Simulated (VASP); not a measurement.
# Al15N16 (a cell with a defect) in VASP: single point with PBE

Aim: the single point of Al15N16 (a cell with a defect) with PBE.

All numbers are computed with VASP 6.6.1; they aren't measurements. Logs are shortened: lines on timing, memory, paths and dates and some standing lists are left out, and cuts for length are marked.

## 1. The cell of the first run

The cell holds a defect, 31 atoms: a = 6.260 Å, b = 6.260 Å, c = 10.036 Å, α = 90.00°, β = 90.00°, γ = 120.00°.

## 2. Single point, PBE

The input, INCAR:

```
ALGO = Normal
EDIFF = 1E-6
ENCUT = 520
GGA = PE
GGA_COMPAT = False
ISIF = 2
ISMEAR = -1
LASPH = True
LCHARG = False
LREAL = Auto
LWAVE = False
NBANDS = 84
NELECT = 126.0
NELM = 120
PREC = Accurate
SIGMA = 0.01
```

The input, KPOINTS:

```
Automatic mesh
0
Gamma
  1 1 1
  0.25 0.25 0.25
```

The input, POSCAR:

```
Al15N16
1.0
    6.2604124000      0.0000000600      0.0000000000
   -3.1302062500      5.4216761500      0.0000000000
    0.0000000000      0.0000000000     10.0361163400
Al N
15 16
Direct
    0.3333333300      0.1666666700      0.2496174300
    0.3333333300      0.1666666700      0.7496174300
    0.1666666700      0.3333333300      0.9996174300
    0.3333333300      0.6666666700      0.2496174300
    0.1666666700      0.8333333300      0.4996174300
    0.3333333300      0.6666666700      0.7496174300
    0.1666666700      0.8333333300      0.9996174300
    0.8333333300      0.1666666700      0.2496174300
    0.6666666700      0.3333333300      0.4996174300
    0.8333333300      0.1666666700      0.7496174300
    0.6666666700      0.3333333300      0.9996174300
    0.8333333300      0.6666666700      0.2496174300
    0.6666666700      0.8333333300      0.4996174300
    0.8333333300      0.6666666700      0.7496174300
    0.6666666700      0.8333333300      0.9996174300
    0.3333333300      0.1666666700      0.4403825700
    0.1666666700      0.3333333300      0.1903825700
    0.3333333300      0.1666666700      0.9403825700
    0.1666666700      0.3333333300      0.6903825700
    0.3333333300      0.6666666700      0.4403825700
    0.1666666700      0.8333333300      0.1903825700
    0.3333333300      0.6666666700      0.9403825700
    0.1666666700      0.8333333300      0.6903825700
    0.8333333300      0.1666666700      0.4403825700
    0.6666666700      0.3333333300      0.1903825700
    0.8333333300      0.1666666700      0.9403825700
    0.6666666700      0.3333333300      0.6903825700
    0.8333333300      0.6666666700      0.4403825700
    0.6666666700      0.8333333300      0.1903825700
    0.8333333300      0.6666666700      0.9403825700
    0.6666666700      0.8333333300      0.6903825700
```

Potentials or basis: VASP PAW PBE potentials, release 64 (Al, N).

Started as:

```bash
cat potpaw_PBE.64/Al/POTCAR potpaw_PBE.64/N/POTCAR > POTCAR
mpirun -np 1 vasp_std > vasp.out
```

OUTCAR:

```text
EDIFF = 1E-6
   ENCUT = 520
   GGA = PE
   ISIF = 2
   ISMEAR = -1
   LASPH = True
   LREAL = Auto
   NELECT = 126.0
   NELM = 120
   PREC = Accurate

 ion  position               nearest neighbor table
   1  0.333  0.167  0.250-  17 1.90  25 1.90  21 1.90  16 1.91   3 3.09   9 3.09  11 3.09   5 3.09
                             7 3.09   8 3.13   8 3.13   4 3.13   4 3.13  12 3.13  12 3.13
   2  0.333  0.167  0.750-  19 1.90  27 1.90  23 1.90  18 1.91   3 3.09   9 3.09  11 3.09   5 3.09
                             7 3.09  10 3.13  10 3.13   6 3.13   6 3.13  14 3.13  14 3.13
   3  0.167  0.333  1.000-  18 1.90  26 1.90  22 1.90  17 1.91   1 3.09   2 3.09   8 3.09  10 3.09
                             4 3.09   6 3.09  11 3.13  11 3.13   7 3.13   7 3.13  15 3.13  15 3.13
   4  0.333  0.667  0.250-  21 1.90  29 1.90  17 1.90  20 1.91   5 3.09   7 3.09  13 3.09  15 3.09
                             3 3.09  12 3.13  12 3.13   1 3.13   1 3.13   8 3.13   8 3.13
   5  0.167  0.833  0.500-  20 1.90  28 1.90  16 1.90  23 1.91   4 3.09   6 3.09  12 3.09  14 3.09
                             1 3.09   2 3.09  13 3.13  13 3.13   9 3.13   9 3.13
   6  0.333  0.667  0.750-  23 1.90  31 1.90  19 1.90  22 1.91   5 3.09   7 3.09  13 3.09  15 3.09
                             3 3.09  14 3.13  14 3.13   2 3.13   2 3.13  10 3.13  10 3.13
   7  0.167  0.833  1.000-  22 1.90  30 1.90  18 1.90  21 1.91   4 3.09   6 3.09  12 3.09  14 3.09
                             1 3.09   2 3.09  15 3.13  15 3.13   3 3.13   3 3.13  11 3.13  11 3.13
   8  0.833  0.167  0.250-  25 1.90  17 1.90  29 1.90  24 1.91   9 3.09  11 3.09   3 3.09  13 3.09
                            15 3.09   1 3.13   1 3.13  12 3.13  12 3.13   4 3.13   4 3.13
   9  0.667  0.333  0.500-  24 1.90  16 1.90  28 1.90  27 1.91   8 3.09  10 3.09   1 3.09   2 3.09
[... 15 lines left out ...]
  18  0.333  0.167  0.940-   3 1.90  11 1.90   7 1.90   2 1.91
  19  0.167  0.333  0.690-   2 1.90  10 1.90   6 1.90
  20  0.333  0.667  0.440-   5 1.90  13 1.90   4 1.91
  21  0.167  0.833  0.190-   4 1.90  12 1.90   1 1.90   7 1.91
  22  0.333  0.667  0.940-   7 1.90  15 1.90   3 1.90   6 1.91
  23  0.167  0.833  0.690-   6 1.90  14 1.90   2 1.90   5 1.91
  24  0.833  0.167  0.440-   9 1.90  13 1.90   8 1.91
  25  0.667  0.333  0.190-   8 1.90   1 1.90  12 1.90  11 1.91
  26  0.833  0.167  0.940-  11 1.90   3 1.90  15 1.90  10 1.91
  27  0.667  0.333  0.690-  10 1.90   2 1.90  14 1.90   9 1.91
  28  0.833  0.667  0.440-  13 1.90   5 1.90   9 1.90  12 1.91
  29  0.667  0.833  0.190-  12 1.90   4 1.90   8 1.90  15 1.91
  30  0.833  0.667  0.940-  15 1.90   7 1.90  11 1.90  14 1.91
  31  0.667  0.833  0.690-  14 1.90   6 1.90  10 1.90  13 1.91

  LATTYP: Found a hexagonal cell.
 ALAT       =     6.2604124000
 C/A-ratio  =     1.6031078624

  Lattice vectors:

 A1 = (   6.2604124000,   0.0000000600,   0.0000000000)
 A2 = (  -3.1302062500,   5.4216761500,   0.0000000000)
 A3 = (   0.0000000000,   0.0000000000,  10.0361163400)

Analysis of symmetry for initial positions (statically):
=====================================================================
 Subroutine PRICEL returns:
 Original cell was already a primitive cell.

 Routine SETGRP: Setting up the symmetry group for a
 hexagonal supercell.

 Subroutine GETGRP returns: Found  6 space group operations
 (whereof  2 operations were pure point group operations)
 out of a pool of 24 trial point group operations.

The static configuration has the point symmetry C_1h.
 The point group associated with its full space group is C_3v.

Analysis of symmetry for dynamics (positions and initial velocities):
=====================================================================
 Subroutine PRICEL returns:
 Original cell was already a primitive cell.

 Routine SETGRP: Setting up the symmetry group for a
 hexagonal supercell.

 Subroutine GETGRP returns: Found  6 space group operations
 (whereof  2 operations were pure point group operations)
 out of a pool of 24 trial point group operations.

The dynamic configuration has the point symmetry C_1h.
 The point group associated with its full space group is C_3v.

 Subroutine INISYM returns: Found  6 space group operations
 (whereof  2 operations are pure point group operations),
 and found     1 'primitive' translations

----------------------------------------------------------------------------------------

                                     Primitive cell

  volume of cell :     340.6451

  direct lattice vectors                    reciprocal lattice vectors
     6.260412400  0.000000060  0.000000000     0.159733885  0.092222403  0.000000000
    -3.130206250  5.421676150  0.000000000    -0.000000002  0.184444804  0.000000000
     0.000000000  0.000000000 10.036116340     0.000000000  0.000000000  0.099640136

  length of vectors
[... 70 lines left out ...]

 KPOINTS: Automatic mesh

Automatic generation of k-mesh.
 Grid dimensions read from file:
 generate k-points for:    1    1    1

 Generating k-lattice:

  Cartesian coordinates                     Fractional coordinates (reciprocal lattice)
     0.159733885  0.092222403  0.000000000     1.000000000  0.000000000  0.000000000
    -0.000000002  0.184444804  0.000000000     0.000000000  1.000000000  0.000000000
     0.000000000  0.000000000  0.099640136     0.000000000  0.000000000  1.000000000

  Length of vectors
     0.184444804  0.184444804  0.099640136

  Shift w.r.t. Gamma in fractional coordinates (k-lattice)
     0.250000000  0.250000000  0.250000000

 Subroutine IBZKPT returns following result:
 ===========================================

 Found      1 irreducible k-points:

 Following reciprocal coordinates:
            Coordinates               Weight
  0.250000  0.250000  0.250000     12.000000
   k-points           NKPTS =      1   k-points in BZ     NKDIM =      1   number of bands    NBANDS=     84
   number of dos      NEDOS =    301   number of ions     NIONS =     31
   total plane-waves  NPLWV = 184320
   dimension x,y,z NGX =    48 NGY =   48 NGZ =   80
   dimension x,y,z NGXF=    96 NGYF=   96 NGZF=  160
   ions per type =              15  16
   NGX,Y,Z   is equivalent  to a cutoff of  12.75, 12.75, 13.25 a.u.
   NGXF,Y,Z  is equivalent  to a cutoff of  25.49, 25.49, 26.50 a.u.
 SYSTEM =  unknown system
   PREC   = accura    normal or accurate (medium, high low for compatibility)
   ISTART =      0    job   : 0-new  1-cont  2-samecut
   ICHARG =      2    charge: 1-file 2-atom 10-const
   ISPIN  =      1    spin polarized calculation?
   LNONCOLLINEAR =      F non collinear calculations
   LSORBIT =      F    spin-orbit coupling
   LASPH  =      T    aspherical Exc in radial PAW
   ENCUT  =  520.0 eV  38.22 Ry    6.18 a.u.  11.64 11.64 18.66*2*pi/ulx,y,z
   NELM   =    120;   NELMIN=  2; NELMDL= -5     # of ELM steps
   EDIFF  = 0.1E-05   stopping-criterion for ELM
   LREAL  =      T    real-space projection
   EDIFFG = 0.1E-04   stopping-criterion for IOM
   NSW    =      0    number of steps for IOM
   IBRION =     -1    ionic relax: 0-MD 1-quasi-New 2-CG
   NFREE  =      0    steps in history (QN), initial steepest desc. (CG)
   ISIF   =      2    stress and relaxation
   ISYM   =      2    0-nonsym 1-usesym 2-fastsym
   POTIM  = 0.5000    time-step for ionic-motion
   TEBEG  =    0.0;   TEEND  =   0.0 temperature during run
   PSTRESS=    0.0 pullay stress
   NELECT =     126.0000    total number of electrons
   NUPDOWN=      -1.0000    fix difference up-down
   EMIN   =  10.00;   EMAX   =-10.00  energy-range for DOS
   EFERMI =   0.00;   METHOD = LEGACY
   ISMEAR =    -1;   SIGMA  =   0.01  broadening in eV -4-tet -1-fermi 0-gaus
   EFERMI_NEDOS =   21; number of points for ismear=-14 and -15
   IALGO  =     38    algorithm
   IMIX   =      4    mixing-type and parameters
     AMIX     =   0.40;   BMIX     =  1.00
     AMIX_MAG =   1.60;   BMIX_MAG =  1.00
  volume/ion in A,a.u.               =      10.99        74.15
  Fermi-wavevector in a.u.,A,eV,Ry     =   1.175162  2.220734 18.789712  1.381005
  Thomas-Fermi vector in A             =   2.311547
   LORBIT       =      0    0 simple, 1 ext, 2 COOP (PROOUT), +10 PAW based schemes
   GGA     = PE    functional components
   LHFCALC =     F    Hartree Fock is set to
   AEXX    =    0.0000 exact exchange contribution
   IVDW    =     0    specifies the selected vdW correction
   LEPSILON=     F    determine dielectric tensor
   LRPA    =     F    only Hartree local field effects (RPA)
 non-spin polarized calculation
  energy-cutoff  :      520.00
  volume of cell :      340.65
 maximum number of plane-waves:      9150
 NGX is ok and might be reduce to    48

 number of electron     125.9999982 magnetization

 Free energy of the ion-electron system (eV)
  ---------------------------------------------------
  ext. energy  EPLUGINS =         0.00000000
  ---------------------------------------------------
  free energy    TOTEN  =      -221.30802983 eV

  energy without entropy =     -221.30168367  energy(sigma->0) =     -221.30485675

 E-fermi :   6.2103     XC(G=0): -10.6987

 val. band max:        6.1777238817   @ k =   0.2500   0.2500   0.2500
 cond. band min:       6.2428439255   @ k =   0.2500   0.2500   0.2500
 fundamental gap:      0.0651200438
 Fermi energy:         6.2102839036

 k-point     1 :       0.2500    0.2500    0.2500
  band No.  band energies     occupation
      1      -9.3071      2.00000
      2      -8.7334      2.00000
      3      -8.6789      2.00000
      4      -8.6301      2.00000
      5      -8.1948      2.00000
      6      -8.0676      2.00000
[... 67 lines left out ...]
     74      12.3923      0.00000
     75      12.6245      0.00000
 [bands above 75 left out]

------------------------ aborting loop because EDIFF is reached ----------------------------------------

  FORCE on cell =-STRESS in cart. coord.  units (eV):
  Direction    XX          YY          ZZ          XY          YZ          ZX
  --------------------------------------------------------------------------------------
  -------------------------------------------------------------------------------------
  Total        3.4150759      3.4150759     12.2989232      0.0000000     -0.0000000     -0.0000000
  in kB       16.0623373     16.0623373     57.8462841      0.0000000     -0.0000000     -0.0000000
  external PRESSURE =      29.9903195 kB  Pullay stress =       0.0000000 kB

 VOLUME and BASIS-vectors are now :
 -----------------------------------------------------------------------------
  energy-cutoff  :      520.00
  volume of cell :      340.65
      direct lattice vectors                 reciprocal lattice vectors
     6.260412400  0.000000060  0.000000000     0.159733885  0.092222403  0.000000000
    -3.130206250  5.421676150  0.000000000    -0.000000002  0.184444804  0.000000000
     0.000000000  0.000000000 10.036116340     0.000000000  0.000000000  0.099640136

 POSITION                                       TOTAL-FORCE (eV/Angst)
 -----------------------------------------------------------------------------------
      1.56510      0.90361      2.50519        -0.376671      0.217471      1.128272
      1.56510      0.90361      7.52325        -0.623605      0.360039     -1.064779
      0.00000      1.80723     10.03228         0.000000     -0.000000      0.007971
     -0.00000      3.61445      2.50519         0.000000     -0.434942      1.128272
     -1.56510      4.51806      5.01422        -0.038049     -0.021967      0.165867
     -0.00000      3.61445      7.52325         0.000000     -0.720077     -1.064779
[... 23 lines left out ...]
      3.13021      3.61445      9.43779         0.000000     -0.000000      0.045652
      1.56510      4.51806      6.92876         0.021354     -0.012329      0.437612
 -----------------------------------------------------------------------------------
    total drift:                                0.000198     -0.000097      0.068229

  FREE ENERGIE OF THE ION-ELECTRON SYSTEM (eV)
  ---------------------------------------------------
  free  energy   TOTEN  =      -221.3080298289 eV

  energy  without entropy=     -221.3016836652  energy(sigma->0) =     -221.30485675
```

Run time: 3.9 min. Hardware: 1 thread of Intel Xeon 8481C, shared host; peak memory 0.47 GiB.

Results:

```yaml
Free_energy: -221.3080 eV
Largest_force: 1.794 eV/Å
```

Forces in eV/Å, atoms in the order of the input:
```
Al  -0.377  0.217  1.128
Al  -0.624  0.360 -1.065
Al   0.000  0.000  0.008
Al   0.000 -0.435  1.128
Al  -0.038 -0.022  0.166
Al   0.000 -0.720 -1.065
Al   0.013  0.007  0.140
Al   0.377  0.217  1.128
Al   0.000  0.044  0.166
Al   0.624  0.360 -1.065
Al   0.000 -0.015  0.140
Al   0.000  0.000  0.678
Al   0.038 -0.022  0.166
Al   0.000  0.000 -0.380
Al  -0.013  0.007  0.140
N    1.331 -0.768 -0.696
N    0.000  0.000 -0.832
N    0.139 -0.080  0.208
N    0.000  0.000  1.794
N    0.000  1.537 -0.696
N   -0.099 -0.057 -0.644
N    0.000  0.160  0.208
N   -0.021 -0.012  0.438
N   -1.331 -0.768 -0.696
N    0.000  0.114 -0.644
N   -0.139 -0.080  0.208
N    0.000  0.025  0.438
N    0.000  0.000 -0.337
N    0.099 -0.057 -0.644
N    0.000  0.000  0.046
N    0.021 -0.012  0.438
```

Levels at points of the mesh, in eV from the Fermi level:
| k point | band 59 | band 60 | band 61 | band 62 | band 63 | band 64 | band 65 | band 66 | band 67 | band 68 |
| --- | --- | --- | --- | --- | --- | --- | --- | --- | --- | --- |
| (0.25, 0.25, 0.25) | -1.38 | -1.31 | -1.16 | -0.81 | -0.03 | 0.03 | 4.58 | 5.01 | 5.16 | 5.26 |

Caveat: the k points lie up to 1.16 Å⁻¹ apart, too coarse for converged energies, forces and pressures; the cell carries a net charge on a neutralising background, which shifts energy and pressure; the cell is charged against a uniform background, so pressure and absolute levels hang on convention.
